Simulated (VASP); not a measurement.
A run of VASP 6.6.1 is set up as follows.

The input INCAR:

```
SYSTEM = Al2BiP
  PREC = Accurate
  ENCUT = 500
  EDIFF = 1E-6
  ISMEAR = 0
  SIGMA = 0.001
  LREAL = .FALSE.
  LASPH = .TRUE.
  NELM = 120
  ALGO = Normal
  ISIF = 2
  LWAVE = .FALSE.
  LCHARG = .TRUE.
  GGA = PS
  LELF = .TRUE.
  LVHAR = .TRUE.
  NBANDS = 21
  GGA_COMPAT = .FALSE.
```

Contents of KPOINTS:

```
regular mesh
0
G
  6 6 6
  0 0 0
```

File POSCAR:

```
Al2BiP
1.0
    2.0856056848      1.2041250036      6.8626583547
   -2.0856056848      1.2041250036      6.8626583547
    0.0000000000     -2.4082500071      6.8626583547
P Bi Al
1 1 2
Direct
   -0.0004500749     -0.0004500749     -0.0004500749
    0.5015383764      0.5015383764      0.5015383764
    0.6340023670      0.6340023670      0.6340023670
    0.1149093314      0.1149093314      0.1149093314
```

Potentials or basis: VASP PAW PBE potentials, release 64 (P, Bi_d, Al).

Command:

```console
$ cat potpaw_PBE.64/P/POTCAR potpaw_PBE.64/Bi_d/POTCAR potpaw_PBE.64/Al/POTCAR > POTCAR
$ mpirun -np 1 vasp_std > vasp.out
```

Problem. What does it give for the largest force?

Solution. 0.067 eV/Å.

Problem. Predict the pressure.

Solution. -0.4 GPa.

Problem. Estimate the band gap on the k mesh.

Solution. Zero (filled and empty bands touch).

Forces in eV/Å, atoms in the order of the input:
```
P    0.000  0.000 -0.055
Bi   0.000  0.000  0.044
Al   0.000  0.000  0.067
Al   0.000  0.000 -0.055
```

Caveat: the PAW data sets were made with another functional, which shifts forces and pressure a little; spin-orbit coupling is left out, which moves the levels of the heavy elements.

The PBEsol single point behind this (4 atoms in its input) took 4.5 min of wall time on one MPI rank of Intel Xeon (Emerald Rapids). The host was shared with other jobs.
